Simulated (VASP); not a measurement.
Ti9O: relaxation of the atoms with PBE

System: Ti9O, a slab with vacuum.

```
CELL_PARAMETERS angstrom
2.83197 0.00000 0.00000
0.00000 7.93166 0.00000
0.00000 0.00000 19.92688
ATOMIC_POSITIONS crystal
Ti 0.00000 0.50000 0.20073
Ti 0.50000 0.16667 0.20073
Ti 0.50000 0.83333 0.20073
Ti 0.00000 0.00000 0.31221
Ti 0.50000 0.66849 0.31087
Ti 0.50000 0.33151 0.31087
Ti 0.00000 0.50000 0.41776
Ti 0.50000 0.16664 0.42289
Ti 0.50000 0.83336 0.42289
O 0.00000 0.49997 0.50619
```

- Program: VASP 6.6.1
- Task: relaxation of the atoms
- Functional: PBE
- Potentials or basis: VASP PAW PBE potentials, release 64 (Ti_sv, O)
- Cutoff: 520 eV
- k mesh: 9 × 4 × 1
- Occupations: gaussian, width 0.1 eV
- Spin: no spin polarisation
- Dipole correction: yes
- Atoms held fixed (from 0): [0, 1, 2, 3, 4, 5, 6, 7, 8]
- Further INCAR settings: ALGO = Normal; EDIFF = 1e-06; IBRION = 2; EDIFFG = -0.025; NSW = 36
- Atoms held along some axes (from 0): atom 9 along a and b

```yaml
Energy_gained_by_relaxing: 15.7 meV/atom
Ionic_steps: 3
Band_gap_on_the_k_mesh: zero (bands 57 and 58 overlap by 0.32 eV)
```

Step by step:
```csv
step,energy change (eV),largest force on free atoms (eV/Å),pressure (GPa)
1,0.0000,2.9633,-0.77
2,-0.1121,2.0412,0.33
3,-0.1570,0.0158,-0.09
```

Final structure:
```
CELL_PARAMETERS angstrom
2.83197 0.00000 0.00000
0.00000 7.93166 0.00000
0.00000 0.00000 19.92688
ATOMIC_POSITIONS crystal
Ti 0.00000 0.50000 0.20073
Ti 0.50000 0.16667 0.20073
Ti 0.50000 0.83333 0.20073
Ti 0.00000 0.00000 0.31221
Ti 0.50000 0.66849 0.31087
Ti 0.50000 0.33151 0.31087
Ti 0.00000 0.50000 0.41776
Ti 0.50000 0.16664 0.42289
Ti 0.50000 0.83336 0.42289
O 0.00000 0.49997 0.50134
```

Levels at points of the mesh, in eV from the Fermi level:
```
           k point  band 54  band 55  band 56  band 57  band 58  band 59  band 60  band 61
(0.00, 0.00, 0.00)    -0.31    -0.25    -0.17    -0.13    -0.04     0.13     0.17     0.29
(0.00, 0.50, 0.00)    -0.35    -0.32    -0.18    -0.15     0.27     0.31     0.35     0.51
```

It took 17 min on 4 MPI ranks on Intel(R) Xeon(R) Platinum 8488C (Sapphire Rapids), on a shared host, peak memory 0.7 GiB a rank.
